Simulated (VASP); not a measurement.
## CeO2: single point with PBE

CeO2:

```
Ce O
1.0
     1.90634    1.13602    3.17359
    -1.90184    1.11213    3.17929
    -0.01845   -2.23792    3.17282
Ce O
1 2
Direct
  0.96731 0.94718 0.09110
  0.27768 0.24876 0.23824
  0.75501 0.80406 0.67066
```

This cell differs from its parent crystal: atoms moved at random and the cell strained at random.

```
Program             : VASP 6.6.1
Task                : single point
Functional          : PBE
Potentials or basis : VASP PAW PBE potentials, release 64 (Ce, O)
Cutoff              : 520 eV
k mesh              : 10 × 10 × 10
Occupations         : gaussian, width 0.05 eV
Spin                : no spin polarisation
```

```
Pressure               : 21.4 GPa
Largest force          : 5.625 eV/Å
Band gap on the k mesh : 2.19 eV (least direct gap 2.23 eV)
```

Forces on the atoms (eV/Å):
```
Ce   0.203  5.497 -1.177
O   -0.685 -0.318 -0.966
O    0.483 -5.179  2.142
```

Stress tensor (GPa, compression positive):
```
18.33  1.56  1.87
 1.56 30.99 -9.76
 1.87 -9.76 14.81
```

Levels at points of the mesh, in eV from the valence-band top:
| k point | band 8 | band 9 | band 10 | band 11 | band 12 | band 13 | band 14 | band 15 | band 16 | band 17 |
| --- | --- | --- | --- | --- | --- | --- | --- | --- | --- | --- |
| (0.00, 0.00, 0.00) | -3.40 | -3.01 | -1.70 | -1.23 | -0.71 | 2.37 | 2.41 | 2.46 | 2.56 | 2.67 |
| (0.50, 0.00, 0.00) | -3.01 | -2.26 | -1.39 | -0.88 | -0.68 | 2.30 | 2.39 | 2.45 | 2.66 | 2.77 |
| (0.00, 0.50, 0.00) | -3.15 | -2.13 | -1.11 | -0.99 | -0.18 | 2.31 | 2.36 | 2.49 | 2.67 | 2.80 |
| (0.50, 0.50, 0.00) | -2.02 | -1.58 | -1.05 | -0.98 | -0.16 | 2.24 | 2.34 | 2.49 | 2.52 | 2.76 |
| (0.00, 0.00, 0.50) | -2.70 | -2.27 | -1.63 | -1.27 | -0.65 | 2.39 | 2.42 | 2.46 | 2.47 | 2.71 |
| (0.50, 0.00, 0.50) | -2.45 | -1.75 | -0.96 | -0.65 | 0.00 | 2.23 | 2.37 | 2.48 | 2.64 | 2.84 |
| (0.00, 0.50, 0.50) | -2.39 | -1.74 | -1.19 | -0.97 | -0.01 | 2.22 | 2.32 | 2.54 | 2.64 | 3.01 |
| (0.50, 0.50, 0.50) | -3.21 | -2.18 | -1.45 | -0.98 | -0.50 | 2.26 | 2.32 | 2.46 | 2.55 | 2.86 |

Run time: 6.8 min on 1 thread of Intel(R) Xeon(R) Platinum 8488C (Sapphire Rapids) (shared host), peak memory 0.53 GiB.

Caveat: the cell differs from its parent crystal (atoms moved at random and the cell strained at random); the stress differs along the axes, from 15 to 31 GPa; spin-orbit coupling is left out, which moves the levels of the heavy elements; forces of over 1 eV/Å act on the atoms, so gaps and moduli don't describe the material at rest. A k mesh can miss the band edges.
